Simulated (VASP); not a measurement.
# MoS2 in VASP: single point with PBEsol+D3(BJ)

Aim: the single point of MoS2 with PBEsol+D3(BJ).

All numbers are computed with VASP 6.6.1; they aren't measurements. Logs are shortened: lines on timing, memory, paths and dates and some standing lists are left out, and cuts for length are marked.

### 1 The cell of the first run

The cell holds a slab with vacuum, 3 atoms: a = 3.148 Å, b = 3.148 Å, c = 21.320 Å, α = 90.00°, β = 90.00°, γ = 120.00°.

### 2 Single point, PBEsol+D3(BJ)

INCAR

```
SYSTEM = MoS2
PREC     = Accurate       ! precision mode
ENCUT    = 400            ! plane-wave cutoff, eV
EDIFF    = 1E-6           ! SCF threshold, eV
ISMEAR   = 0              ! smearing method
SIGMA    = 0.04           ! smearing width, eV
LREAL    = .False.        ! projectors in reciprocal space
LASPH    = .True.         ! aspherical terms in the spheres
NELM     = 120            ! most SCF steps
ALGO     = Normal         ! electronic algorithm
ISIF     = 2              ! what is computed and relaxed
LWAVE    = .False.        ! write WAVECAR
LCHARG   = .True.         ! write CHGCAR
LDIPOL   = .True.       
IDIPOL   = 3            
DIPOL    = 0.5 0.5 0.422
GGA      = PS             ! functional
IVDW     = 12             ! dispersion correction
LELF     = .True.         ! ELF
LVHAR    = .True.       
LVACPOTAV= .True.       
NBANDS   = 20             ! bands
GGA_COMPAT= .False.      
NELMDL   = -8
```

KPOINTS

```
Automatic mesh
0
Gamma
  12 12 1
  0 0 0
```

POSCAR

```
MoS2
1.0
    3.1477922019      0.0000000000      0.0000000000
   -1.5738961010      2.7260680127      0.0000000000
    0.0000000000      0.0000000000     21.3200000000
S Mo
2 1
Direct
    0.6666666667      0.3333333333      0.3491473580
    0.6666666667      0.3333333333      0.4948167887
    0.3333333333      0.6666666667      0.4219813547
```

Potentials or basis: VASP PAW PBE potentials, release 64 (S, Mo_sv).

Launch:

```console
$ cat potpaw_PBE.64/S/POTCAR potpaw_PBE.64/Mo_sv/POTCAR > POTCAR
$ mpirun -np 1 vasp_std > vasp.out
```

OUTCAR:

```text
SYSTEM = MoS2
   PREC = Accurate
   ENCUT = 400
   EDIFF = 1E-6
   ISMEAR = 0
   LREAL = .False.
   LASPH = .True.
   NELM = 120
   ISIF = 2
   GGA = PS
   IVDW = 12
   NELMDL = -8
 IVDW          = 12

 ion  position               nearest neighbor table
   1  0.667  0.333  0.349-   3 2.39   3 2.39   3 2.39
   2  0.667  0.333  0.495-   3 2.39   3 2.39   3 2.39
   3  0.333  0.667  0.422-   1 2.39   1 2.39   1 2.39   2 2.39   2 2.39   2 2.39

  LATTYP: Found a hexagonal cell.
 ALAT       =     3.1477922019
 C/A-ratio  =     6.7730010854

  Lattice vectors:

 A1 = (   3.1477922019,   0.0000000000,   0.0000000000)
 A2 = (  -1.5738961010,   2.7260680127,   0.0000000000)
 A3 = (   0.0000000000,   0.0000000000,  21.3200000000)

Analysis of symmetry for initial positions (statically):
=====================================================================
 Subroutine PRICEL returns:
 Original cell was already a primitive cell.

 Routine SETGRP: Setting up the symmetry group for a
 hexagonal supercell.

 Subroutine GETGRP returns: Found 12 space group operations
 (whereof  6 operations were pure point group operations)
 out of a pool of 24 trial point group operations.

The static configuration has the point symmetry C_3v.
 The point group associated with its full space group is D_3h.

Analysis of symmetry for dynamics (positions and initial velocities):
=====================================================================
 Subroutine PRICEL returns:
 Original cell was already a primitive cell.

 Routine SETGRP: Setting up the symmetry group for a
 hexagonal supercell.

 Subroutine GETGRP returns: Found 12 space group operations
 (whereof  6 operations were pure point group operations)
 out of a pool of 24 trial point group operations.

The dynamic configuration has the point symmetry C_3v.
 The point group associated with its full space group is D_3h.

 Subroutine INISYM returns: Found 12 space group operations
 (whereof  6 operations are pure point group operations),
 and found     1 'primitive' translations

----------------------------------------------------------------------------------------

                                     Primitive cell

  volume of cell :     182.9490

  direct lattice vectors                    reciprocal lattice vectors
     3.147792202  0.000000000  0.000000000     0.317682978  0.183414353  0.000000000
    -1.573896101  2.726068013  0.000000000     0.000000000  0.366828705  0.000000000
     0.000000000  0.000000000 21.320000000     0.000000000  0.000000000  0.046904315

  length of vectors
     3.147792202  3.147792202 21.320000000     0.366828705  0.366828705  0.046904315

  position of ions in fractional coordinates (direct lattice)
     0.666666667  0.333333333  0.349147358
     0.666666667  0.333333333  0.494816789
     0.333333333  0.666666667  0.421981355

  ion indices of the primitive-cell ions
   primitive index   ion index
                 1           1
                 2           2
                 3           3

----------------------------------------------------------------------------------------

 KPOINTS: Automatic mesh

Automatic generation of k-mesh.
 Grid dimensions read from file:
 generate k-points for:   12   12    1

 Generating k-lattice:

  Cartesian coordinates                     Fractional coordinates (reciprocal lattice)
     0.026473581  0.015284529  0.000000000     0.083333333  0.000000000  0.000000000
     0.000000000  0.030569059  0.000000000     0.000000000  0.083333333  0.000000000
     0.000000000  0.000000000  0.046904315     0.000000000  0.000000000  1.000000000

  Length of vectors
     0.030569059  0.030569059  0.046904315

  Shift w.r.t. Gamma in fractional coordinates (k-lattice)
     0.000000000  0.000000000  0.000000000

 Subroutine IBZKPT returns following result:
 ===========================================

 Found     19 irreducible k-points:

 Following reciprocal coordinates:
            Coordinates               Weight
  0.000000  0.000000  0.000000      1.000000
  0.083333 -0.000000  0.000000      6.000000
  0.166667  0.000000  0.000000      6.000000
  0.250000  0.000000  0.000000      6.000000
  0.333333  0.000000  0.000000      6.000000
  0.416667  0.000000  0.000000      6.000000
[... 11 lines left out ...]
  0.333333  0.250000  0.000000     12.000000
  0.333333  0.333333  0.000000      2.000000
   k-points           NKPTS =     19   k-points in BZ     NKDIM =     19   number of bands    NBANDS=     20
   number of dos      NEDOS =    301   number of ions     NIONS =      3
   total plane-waves  NPLWV =  80640
   dimension x,y,z NGX =    24 NGY =   24 NGZ =  140
   dimension x,y,z NGXF=    48 NGYF=   48 NGZF=  280
   ions per type =               2   1
   NGX,Y,Z   is equivalent  to a cutoff of  12.68, 12.68, 10.92 a.u.
   NGXF,Y,Z  is equivalent  to a cutoff of  25.35, 25.35, 21.83 a.u.
 SYSTEM =  MoS2
   PREC   = accura    normal or accurate (medium, high low for compatibility)
   ISTART =      0    job   : 0-new  1-cont  2-samecut
   ICHARG =      2    charge: 1-file 2-atom 10-const
   ISPIN  =      1    spin polarized calculation?
   LNONCOLLINEAR =      F non collinear calculations
   LSORBIT =      F    spin-orbit coupling
   LASPH  =      T    aspherical Exc in radial PAW
   ENCUT  =  400.0 eV  29.40 Ry    5.42 a.u.   5.13  5.13 34.77*2*pi/ulx,y,z
   NELM   =    120;   NELMIN=  2; NELMDL= -8     # of ELM steps
   EDIFF  = 0.1E-05   stopping-criterion for ELM
   LREAL  =      F    real-space projection
   EDIFFG = 0.1E-04   stopping-criterion for IOM
   NSW    =      0    number of steps for IOM
   IBRION =     -1    ionic relax: 0-MD 1-quasi-New 2-CG
   NFREE  =      0    steps in history (QN), initial steepest desc. (CG)
   ISIF   =      2    stress and relaxation
   ISYM   =      2    0-nonsym 1-usesym 2-fastsym
   POTIM  = 0.5000    time-step for ionic-motion
   TEBEG  =    0.0;   TEEND  =   0.0 temperature during run
   PSTRESS=    0.0 pullay stress
   NELECT =      26.0000    total number of electrons
   NUPDOWN=      -1.0000    fix difference up-down
   EMIN   =  10.00;   EMAX   =-10.00  energy-range for DOS
   EFERMI =   0.00;   METHOD = LEGACY
   ISMEAR =     0;   SIGMA  =   0.04  broadening in eV -4-tet -1-fermi 0-gaus
   EFERMI_NEDOS =   21; number of points for ismear=-14 and -15
   IALGO  =     38    algorithm
   IMIX   =      4    mixing-type and parameters
     AMIX     =   0.40;   BMIX     =  1.00
     AMIX_MAG =   1.60;   BMIX_MAG =  1.00
  volume/ion in A,a.u.               =      60.98       411.53
  Fermi-wavevector in a.u.,A,eV,Ry     =   0.854324  1.614438  9.930479  0.729870
  Thomas-Fermi vector in A             =   1.970903
   LORBIT       =      0    0 simple, 1 ext, 2 COOP (PROOUT), +10 PAW based schemes
   GGA     = PS    functional components
   LHFCALC =     F    Hartree Fock is set to
   AEXX    =    0.0000 exact exchange contribution
   IVDW    =    12    specifies the selected vdW correction
   LEPSILON=     F    determine dielectric tensor
   LRPA    =     F    only Hartree local field effects (RPA)
 non-spin polarized calculation
 Gauss-broadening in eV      SIGMA  =   0.04
  energy-cutoff  :      400.00
  volume of cell :      182.95
 maximum number of plane-waves:      3347
 NGX is ok and might be reduce to    24
   NGX = 11   NGY = 11   NGZ = 69

 dipolmoment           0.000000      0.000000      0.000008 electrons x Angstroem

 number of electron      26.0000000 magnetization

 dipolmoment           0.000000      0.000000     -0.000210 electrons x Angstroem

 Free energy of the ion-electron system (eV)
  ---------------------------------------------------
  ext. energy  EPLUGINS =         0.00000000
  ---------------------------------------------------
  free energy    TOTEN  =       -23.42236637 eV

  energy without entropy =      -23.42236637  energy(sigma->0) =      -23.42236637

 E-fermi :  -1.9131     XC(G=0):  -3.6476

 val. band max:       -2.2428537391   @ k =   0.3333   0.3333   0.0000
 cond. band min:      -0.4646808094   @ k =   0.3333   0.3333   0.0000
 fundamental gap:      1.7781729297
 Fermi energy:        -1.9130917032

 k-point     1 :       0.0000    0.0000    0.0000
  band No.  band energies     occupation
      1     -62.9343      2.00000
      2     -37.1455      2.00000
      3     -36.8912      2.00000
      4     -36.8912      2.00000
      5     -16.4469      2.00000
      6     -15.0711      2.00000
[... 12 lines left out ...]
     19       3.4616      0.00000
     20       3.9159      0.00000

 k-point     2 :       0.0833   -0.0000    0.0000
  band No.  band energies     occupation
      1     -62.9313      2.00000
      2     -37.1398      2.00000
      3     -36.9205      2.00000
      4     -36.8979      2.00000
      5     -16.3379      2.00000
      6     -15.0272      2.00000
[... 12 lines left out ...]
     19       3.6002      0.00000
     20       4.1273      0.00000

 k-point     3 :       0.1667    0.0000    0.0000
  band No.  band energies     occupation
      1     -62.9232      2.00000
      2     -37.1240      2.00000
      3     -36.9999      2.00000
      4     -36.9158      2.00000
      5     -16.0277      2.00000
      6     -14.9027      2.00000
[... 12 lines left out ...]
     19       4.0043      0.00000
     20       4.5613      0.00000

 k-point     4 :       0.2500    0.0000    0.0000
  band No.  band energies     occupation
      1     -62.9122      2.00000
      2     -37.1070      2.00000
      3     -37.1023      2.00000
      4     -36.9404      2.00000
      5     -15.5677      2.00000
      6     -14.7194      2.00000
[... 314 lines left out ...]
 k-point    18 :       0.3333    0.2500    0.0000
  band No.  band energies     occupation
      1     -62.8859      2.00000
      2     -37.2431      2.00000
      3     -37.1127      2.00000
      4     -37.0508      2.00000
      5     -14.2331      2.00000
      6     -14.1603      2.00000
[... 12 lines left out ...]
     19       6.0565      0.00000
     20       7.1439      0.00000

 k-point    19 :       0.3333    0.3333    0.0000
  band No.  band energies     occupation
      1     -62.8844      2.00000
      2     -37.2117      2.00000
      3     -37.1620      2.00000
      4     -37.0479      2.00000
      5     -14.1478      2.00000
      6     -14.1160      2.00000
[... 12 lines left out ...]
     19       5.4152      0.00000
     20       7.4376      0.00000

------------------------ aborting loop because EDIFF is reached ----------------------------------------

 Edisp (eV)   -0.73651

 E8    (eV) :    -0.4826

  FORCE on cell =-STRESS in cart. coord.  units (eV):
  Direction    XX          YY          ZZ          XY          YZ          ZX
  --------------------------------------------------------------------------------------
  -------------------------------------------------------------------------------------
  Total      -0.99598    -0.99598    -0.08187     0.00000     0.00000     0.00000
  in kB      -8.72229    -8.72229    -0.71697     0.00000     0.00000     0.00000
  external pressure =       -6.05 kB  Pullay stress =        0.00 kB

 VOLUME and BASIS-vectors are now :
 -----------------------------------------------------------------------------
  energy-cutoff  :      400.00
  volume of cell :      182.95
      direct lattice vectors                 reciprocal lattice vectors
     3.147792202  0.000000000  0.000000000     0.317682978  0.183414353  0.000000000
    -1.573896101  2.726068013  0.000000000     0.000000000  0.366828705  0.000000000
     0.000000000  0.000000000 21.320000000     0.000000000  0.000000000  0.046904315

 POSITION                                       TOTAL-FORCE (eV/Angst)
 -----------------------------------------------------------------------------------
      1.57390      0.90869      7.44382         0.000000     -0.000000     -0.011343
      1.57390      0.90869     10.54949         0.000000     -0.000000      0.011343
     -0.00000      1.81738      8.99664        -0.000000      0.000000      0.000000
 -----------------------------------------------------------------------------------
    total drift:                                0.000000      0.000000     -0.031048

  FREE ENERGIE OF THE ION-ELECTRON SYSTEM (eV)
  ---------------------------------------------------
  free  energy   TOTEN  =       -24.1588792718 eV

  energy  without entropy=      -24.1588792718  energy(sigma->0) =      -24.15887927

 vacuum level on the upper side and lower side of the slab         3.712         3.717
```

Wall time 2.6 min (1 thread of Intel Xeon (Emerald Rapids), shared host); peak memory 0.28 GiB.

Results:

* Free energy: -24.1589 eV
* Largest force: 0.011 eV/Å
* Band gap on the k mesh: 1.78 eV
* Dispersion energy per atom: -0.246 eV

Forces on the atoms (eV/Å):
```
S    0.000  0.000 -0.011
S    0.000  0.000  0.011
Mo   0.000  0.000  0.000
```

Caveat: the PAW data sets were made with another functional, which shifts forces and pressure a little.
